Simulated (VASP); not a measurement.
# HgTe (I-4m2) in VASP: further runs

HgTe is run at these levels: PBE; tasks: single point.

Everything below comes from runs of VASP 6.6.1. Logs are shortened: lines on timing, memory, paths and dates and some standing lists are left out, and cuts for length are marked.

### 1 The cell of the first run

Symmetry: I-4m2, No. 119, tetragonal system. The conventional cell has a = 4.467 Å, b = 4.467 Å, c = 6.982 Å, α = 90.00°, β = 90.00°, γ = 90.00°. Hg (site symmetry -4m2) has 4 Te at 2.83 Å within 3.7 Å. Te (site symmetry -4m2) has 4 Hg at 2.83 Å within 3.7 Å.

### 2 Single point, PBE (strain -0.050 along x and y, +0.050 along z)

Contents of INCAR:

```
PREC     = Accurate       # precision mode
ENCUT    = 520            # plane-wave cutoff, eV
EDIFF    = 1E-6           # SCF threshold, eV
ISMEAR   = 0              # smearing method
SIGMA    = 0.15           # smearing width, eV
LREAL    = F              # projectors in reciprocal space
LASPH    = T              # aspherical terms in the spheres
NELM     = 80             # most SCF steps
ALGO     = Fast           # electronic algorithm
ISIF     = 2              # what is computed and relaxed
LWAVE    = F              # write WAVECAR
LCHARG   = F              # write CHGCAR
GGA      = PE             # functional
NBANDS   = 16             # bands
```

Contents of KPOINTS:

```
regular mesh
0
Gamma
  16 16 16
```

Contents of POSCAR:

```
HgTe
1.0
    0.0000000000      3.1585581728      3.4910379804
    3.1585581728      0.0000000000      3.4910379804
    3.1585581728      3.1585581728      0.0000000000
Hg Te
1 1
Direct
    0.0000000000      0.0000000000      0.0000000000
    0.7500000000      0.7500000000      0.7500000000
```

Potentials or basis: VASP PAW PBE potentials, release 64 (Hg, Te).

Started as:

```sh
$ cat potpaw_PBE.64/Hg/POTCAR potpaw_PBE.64/Te/POTCAR > POTCAR
$ mpirun -np 1 vasp_std > vasp.out
```

OUTCAR:

```text
PREC = Accurate
   ENCUT = 520
   EDIFF = 1E-6
   ISMEAR = 0
   LREAL = F
   LASPH = T
   NELM = 80
   ISIF = 2
   GGA = PE

 ion  position               nearest neighbor table
   1  0.000  0.000  0.000-   2 2.83   2 2.83   2 2.83   2 2.83
   2  0.750  0.750  0.750-   1 2.83   1 2.83   1 2.83   1 2.83

  LATTYP: Found a body centered tetragonal cell.
 ALAT       =     4.4668758055
 C/A-ratio  =     1.5630781479

  Lattice vectors:

 A1 = (  -3.1585581728,   0.0000000000,   3.4910379804)
 A2 = (   3.1585581728,   0.0000000000,   3.4910379804)
 A3 = (   0.0000000000,   3.1585581728,  -3.4910379804)

Analysis of symmetry for initial positions (statically):
=====================================================================
 Subroutine PRICEL returns:
 Original cell was already a primitive cell.

 Routine SETGRP: Setting up the symmetry group for a
 body centered tetragonal supercell.

 Subroutine GETGRP returns: Found  8 space group operations
 (whereof  8 operations were pure point group operations)
 out of a pool of 16 trial point group operations.

The static configuration has the point symmetry D_2d.

Analysis of symmetry for dynamics (positions and initial velocities):
=====================================================================
 Subroutine PRICEL returns:
 Original cell was already a primitive cell.

 Routine SETGRP: Setting up the symmetry group for a
 body centered tetragonal supercell.

 Subroutine GETGRP returns: Found  8 space group operations
 (whereof  8 operations were pure point group operations)
 out of a pool of 16 trial point group operations.

The dynamic configuration has the point symmetry D_2d.

 Subroutine INISYM returns: Found  8 space group operations
 (whereof  8 operations are pure point group operations),
 and found     1 'primitive' translations

----------------------------------------------------------------------------------------

                                     Primitive cell

  volume of cell :      69.6566

  direct lattice vectors                    reciprocal lattice vectors
     0.000000000  3.158558173  3.491037980    -0.158300076  0.158300076  0.143223879
     3.158558173  0.000000000  3.491037980     0.158300076 -0.158300076  0.143223879
     3.158558173  3.158558173  0.000000000     0.158300076  0.158300076 -0.143223879

  length of vectors
     4.707848331  4.707848331  4.466875806     0.265764760  0.265764760  0.265764760

  position of ions in fractional coordinates (direct lattice)
     0.000000000  0.000000000  0.000000000
     0.750000000  0.750000000  0.750000000

  ion indices of the primitive-cell ions
   primitive index   ion index
                 1           1
                 2           2

----------------------------------------------------------------------------------------

 KPOINTS: regular mesh

Automatic generation of k-mesh.
 Grid dimensions read from file:
 generate k-points for:   16   16   16

 Generating k-lattice:

  Cartesian coordinates                     Fractional coordinates (reciprocal lattice)
    -0.009893755  0.009893755  0.008951492     0.062500000  0.000000000  0.000000000
     0.009893755 -0.009893755  0.008951492     0.000000000  0.062500000  0.000000000
     0.009893755  0.009893755 -0.008951492    -0.000000000 -0.000000000  0.062500000

  Length of vectors
     0.016610298  0.016610298  0.016610298

  Shift w.r.t. Gamma in fractional coordinates (k-lattice)
     0.000000000  0.000000000  0.000000000

 Subroutine IBZKPT returns following result:
 ===========================================

 Found    349 irreducible k-points:

 Following reciprocal coordinates:
            Coordinates               Weight
  0.000000  0.000000  0.000000      1.000000
  0.062500  0.000000  0.000000      8.000000
  0.125000  0.000000  0.000000      8.000000
  0.187500  0.000000  0.000000      8.000000
  0.250000  0.000000  0.000000      8.000000
  0.312500  0.000000  0.000000      8.000000
[... 16 lines left out ...]
 -0.125000  0.062500  0.000000      8.000000
 -0.062500  0.062500  0.000000      4.000000
 [... further k-points ...]
   k-points           NKPTS =    349   k-points in BZ     NKDIM =    349   number of bands    NBANDS=     16
   number of dos      NEDOS =    301   number of ions     NIONS =      2
   total plane-waves  NPLWV =  46656
   dimension x,y,z NGX =    36 NGY =   36 NGZ =   36
   dimension x,y,z NGXF=    72 NGYF=   72 NGZF=   72
   ions per type =               1   1
   NGX,Y,Z   is equivalent  to a cutoff of  12.71, 12.71, 13.40 a.u.
   NGXF,Y,Z  is equivalent  to a cutoff of  25.43, 25.43, 26.80 a.u.
 SYSTEM =  unknown system
   PREC   = accura    normal or accurate (medium, high low for compatibility)
   ISTART =      0    job   : 0-new  1-cont  2-samecut
   ICHARG =      2    charge: 1-file 2-atom 10-const
   ISPIN  =      1    spin polarized calculation?
   LNONCOLLINEAR =      F non collinear calculations
   LSORBIT =      F    spin-orbit coupling
   LASPH  =      T    aspherical Exc in radial PAW
   ENCUT  =  520.0 eV  38.22 Ry    6.18 a.u.   8.75  8.75  8.31*2*pi/ulx,y,z
   NELM   =     80;   NELMIN=  2; NELMDL= -5     # of ELM steps
   EDIFF  = 0.1E-05   stopping-criterion for ELM
   LREAL  =      F    real-space projection
   EDIFFG = 0.1E-04   stopping-criterion for IOM
   NSW    =      0    number of steps for IOM
   IBRION =     -1    ionic relax: 0-MD 1-quasi-New 2-CG
   NFREE  =      0    steps in history (QN), initial steepest desc. (CG)
   ISIF   =      2    stress and relaxation
   ISYM   =      2    0-nonsym 1-usesym 2-fastsym
   POTIM  = 0.5000    time-step for ionic-motion
   TEBEG  =    0.0;   TEEND  =   0.0 temperature during run
   PSTRESS=    0.0 pullay stress
   NELECT =      18.0000    total number of electrons
   NUPDOWN=      -1.0000    fix difference up-down
   EMIN   =  10.00;   EMAX   =-10.00  energy-range for DOS
   EFERMI =   0.00;   METHOD = LEGACY
   ISMEAR =     0;   SIGMA  =   0.15  broadening in eV -4-tet -1-fermi 0-gaus
   EFERMI_NEDOS =   21; number of points for ismear=-14 and -15
   IALGO  =     68    algorithm
   IMIX   =      4    mixing-type and parameters
     AMIX     =   0.40;   BMIX     =  1.00
     AMIX_MAG =   1.60;   BMIX_MAG =  1.00
  volume/ion in A,a.u.               =      34.83       235.03
  Fermi-wavevector in a.u.,A,eV,Ry     =   1.042745  1.970503 14.793855  1.087318
  Thomas-Fermi vector in A             =   2.177424
   LORBIT       =      0    0 simple, 1 ext, 2 COOP (PROOUT), +10 PAW based schemes
   GGA     = PE    functional components
   LHFCALC =     F    Hartree Fock is set to
   AEXX    =    0.0000 exact exchange contribution
   IVDW    =     0    specifies the selected vdW correction
   LEPSILON=     F    determine dielectric tensor
   LRPA    =     F    only Hartree local field effects (RPA)
 non-spin polarized calculation
 RMM-DIIS sequential band-by-band and
 Gauss-broadening in eV      SIGMA  =   0.15
  energy-cutoff  :      520.00
  volume of cell :       69.66
 maximum number of plane-waves:      1901
   NGX = 17   NGY = 17   NGZ = 17

 number of electron      18.0000003 magnetization

 Free energy of the ion-electron system (eV)
  ---------------------------------------------------
  ext. energy  EPLUGINS =         0.00000000
  ---------------------------------------------------
  free energy    TOTEN  =        -3.60306509 eV

  energy without entropy =       -3.60267125  energy(sigma->0) =       -3.60286817

 E-fermi :   2.9538     XC(G=0):  -8.6115

 val. band max:        2.8744105921   @ k =   0.0000   0.0000   0.0000
 cond. band min:       3.0174638249   @ k =   0.0625   0.0625   0.0000
 fundamental gap:      0.1430532327
 Fermi energy:         2.9537962386

 k-point     1 :       0.0000    0.0000    0.0000
  band No.  band energies     occupation
      1      -8.9809      2.00000
      2      -4.4057      2.00000
      3      -4.3770      2.00000
      4      -4.3770      2.00000
      5      -3.9380      2.00000
      6      -3.8758      2.00000
[... 8 lines left out ...]
     15      11.4675      0.00000
     16      11.8803      0.00000

 k-point     2 :       0.0625    0.0000    0.0000
  band No.  band energies     occupation
      1      -8.9621      2.00000
      2      -4.4017      2.00000
      3      -4.3717      2.00000
      4      -4.3701      2.00000
      5      -3.9374      2.00000
      6      -3.8772      2.00000
[... 8 lines left out ...]
     15      11.2160      0.00000
     16      12.2518      0.00000

 k-point     3 :       0.1250    0.0000    0.0000
  band No.  band energies     occupation
      1      -8.9080      2.00000
      2      -4.3894      2.00000
      3      -4.3566      2.00000
      4      -4.3479      2.00000
      5      -3.9352      2.00000
      6      -3.8809      2.00000
[... 8 lines left out ...]
     15      11.0516      0.00000
     16      11.9599      0.00000

 k-point     4 :       0.1875    0.0000    0.0000
  band No.  band energies     occupation
      1      -8.8249      2.00000
      2      -4.3698      2.00000
      3      -4.3345      2.00000
      4      -4.3054      2.00000
      5      -3.9296      2.00000
      6      -3.8857      2.00000
[... 8 lines left out ...]
     15      11.2386      0.00000
     16      11.6254      0.00000
[... 324 lines left out ...]
 k-point    22 :      -0.1875    0.0625    0.0000
  band No.  band energies     occupation
      1      -8.7735      2.00000
      2      -4.3617      2.00000
      3      -4.3271      2.00000
      4      -4.2759      2.00000
      5      -3.9100      2.00000
      6      -3.8957      2.00000
[... 8 lines left out ...]
     15      11.2302      0.00000
     16      11.5939      0.00000

 k-point    23 :      -0.1250    0.0625    0.0000
  band No.  band energies     occupation
      1      -8.8639      2.00000
      2      -4.3830      2.00000
      3      -4.3497      2.00000
      4      -4.3258      2.00000
      5      -3.9231      2.00000
      6      -3.8893      2.00000
[... 8 lines left out ...]
     15      11.4822      0.00000
     16      11.5544      0.00000

 k-point    24 :      -0.0625    0.0625    0.0000
  band No.  band energies     occupation
      1      -8.9295      2.00000
      2      -4.3956      2.00000
      3      -4.3655      2.00000
      4      -4.3565      2.00000
      5      -3.9315      2.00000
      6      -3.8825      2.00000
[... 8 lines left out ...]
     15      11.5563      0.00000
     16      11.9015      0.00000

 [... further k-points ...]
[... 5 lines left out ...]
  --------------------------------------------------------------------------------------
  -------------------------------------------------------------------------------------
  Total        1.1271408      1.1271408      0.4116506      0.0000000      0.0000000     -0.0000000
  in kB       25.9254582     25.9254582      9.4684093      0.0000000      0.0000000     -0.0000000
  external PRESSURE =      20.4397752 kB  Pullay stress =       0.0000000 kB

 VOLUME and BASIS-vectors are now :
 -----------------------------------------------------------------------------
  energy-cutoff  :      520.00
  volume of cell :       69.66
      direct lattice vectors                 reciprocal lattice vectors
     0.000000000  3.158558173  3.491037980    -0.158300076  0.158300076  0.143223879
     3.158558173  0.000000000  3.491037980     0.158300076 -0.158300076  0.143223879
     3.158558173  3.158558173  0.000000000     0.158300076  0.158300076 -0.143223879

 POSITION                                       TOTAL-FORCE (eV/Angst)
 -----------------------------------------------------------------------------------
      0.00000      0.00000      0.00000        -0.000000     -0.000000      0.000000
      4.73784      4.73784      5.23656         0.000000      0.000000     -0.000000
 -----------------------------------------------------------------------------------
    total drift:                               -0.000000     -0.000000      0.000000

  FREE ENERGIE OF THE ION-ELECTRON SYSTEM (eV)
  ---------------------------------------------------
  free  energy   TOTEN  =        -3.6030650948 eV

  energy  without entropy=       -3.6026712524  energy(sigma->0) =       -3.60286817
```

It took 11 min on 1 thread of Oxide Virtual Turin-like, shared host; peak memory 0.49 GiB.

What came out:

| Property | Result |
| --- | --- |
| Free energy | -3.6031 eV |
| Pressure | 2.0 GPa |
| Band gap on the k mesh | zero (filled and empty bands touch) |

Stress tensor (GPa, compression positive):
```
2.59 0.00 0.00
0.00 2.59 0.00
0.00 0.00 0.95
```

Levels at points of the mesh, in eV from the Fermi level:
| k point | band 5 | band 6 | band 7 | band 8 | band 9 | band 10 | band 11 | band 12 | band 13 | band 14 |
| --- | --- | --- | --- | --- | --- | --- | --- | --- | --- | --- |
| (0.00, 0.00, 0.00) | -6.89 | -6.83 | -1.03 | -0.48 | -0.08 | -0.08 | 4.15 | 4.15 | 4.17 | 6.31 |
| (0.50, 0.00, 0.00) | -6.84 | -6.57 | -5.44 | -1.34 | -0.87 | 0.45 | 4.70 | 5.16 | 6.71 | 7.59 |
| (0.50, 0.50, 0.00) | -6.79 | -6.56 | -5.74 | -2.04 | -2.04 | 2.18 | 2.69 | 7.47 | 8.52 | 8.52 |
| (0.50, 0.00, 0.50) | -6.82 | -6.40 | -5.26 | -2.54 | -2.31 | 1.49 | 2.25 | 8.04 | 8.10 | 8.43 |

Caveat: the cell differs from its parent crystal (strain -0.050 along x and y, +0.050 along z); semilocal functionals underestimate gaps, and a narrow one can read as zero; spin-orbit coupling is left out, which moves the levels of the heavy elements.

### 3 Single point, PBE (strain +0.000 along x and y, -0.050 along z)

Contents of INCAR:

```
  ALGO = Fast
  EDIFF = 1E-6
  ENCUT = 520
  GGA = PE
  ISIF = 2
  ISMEAR = 0
  LASPH = True
  LCHARG = False
  LREAL = False
  LWAVE = False
  NBANDS = 16
  NELM = 100
  PREC = Accurate
  SIGMA = 0.15
```

Contents of KPOINTS:

```
k-points
0
Gamma
  16 16 16
```

Contents of POSCAR:

```
HgTe
1.0
    0.0000000000      3.3247980766      3.1585581728
    3.3247980766      0.0000000000      3.1585581728
    3.3247980766      3.3247980766      0.0000000000
Hg Te
1 1
Direct
    0.0000000000      0.0000000000      0.0000000000
    0.7500000000      0.7500000000      0.7500000000
```

Potentials or basis: VASP PAW PBE potentials, release 64 (Hg, Te).

Started as:

```sh
$ cat potpaw_PBE.64/Hg/POTCAR potpaw_PBE.64/Te/POTCAR > POTCAR
$ mpirun -np 1 vasp_std > vasp.out
```

It took 9.8 min on 1 thread of Oxide Virtual Turin-like, shared host; peak memory 0.49 GiB.

Results (log left out):

```
Free energy            : -3.6230 eV
Pressure               : 2.0 GPa
Band gap on the k mesh : 0.10 eV (least direct gap 0.15 eV)
```

Stress tensor (GPa, compression positive):
```
1.82 0.00 0.00
0.00 1.82 0.00
0.00 0.00 2.45
```

Levels at points of the mesh, in eV from the valence-band top:
| k point | band 6 | band 7 | band 8 | band 9 | band 10 | band 11 | band 12 | band 13 |
| --- | --- | --- | --- | --- | --- | --- | --- | --- |
| (0.00, 0.00, 0.00) | -6.65 | -0.81 | -0.05 | -0.05 | 0.10 | 4.31 | 4.32 | 4.32 |
| (0.50, 0.00, 0.00) | -6.38 | -5.26 | -1.02 | -0.81 | 0.70 | 4.94 | 5.23 | 6.88 |
| (0.50, 0.50, 0.00) | -6.19 | -5.09 | -2.25 | -2.25 | 1.68 | 2.46 | 8.31 | 8.74 |
| (0.50, 0.00, 0.50) | -6.27 | -5.31 | -2.10 | -1.99 | 2.04 | 2.66 | 7.98 | 8.54 |

Caveat: the cell differs from its parent crystal (strain +0.000 along x and y, -0.050 along z); the smearing spreads over this small gap; spin-orbit coupling is left out, which moves the levels of the heavy elements. A k mesh can miss the band edges.

The gap in the log of VASP goes by the Fermi energy; the results here count the filled bands.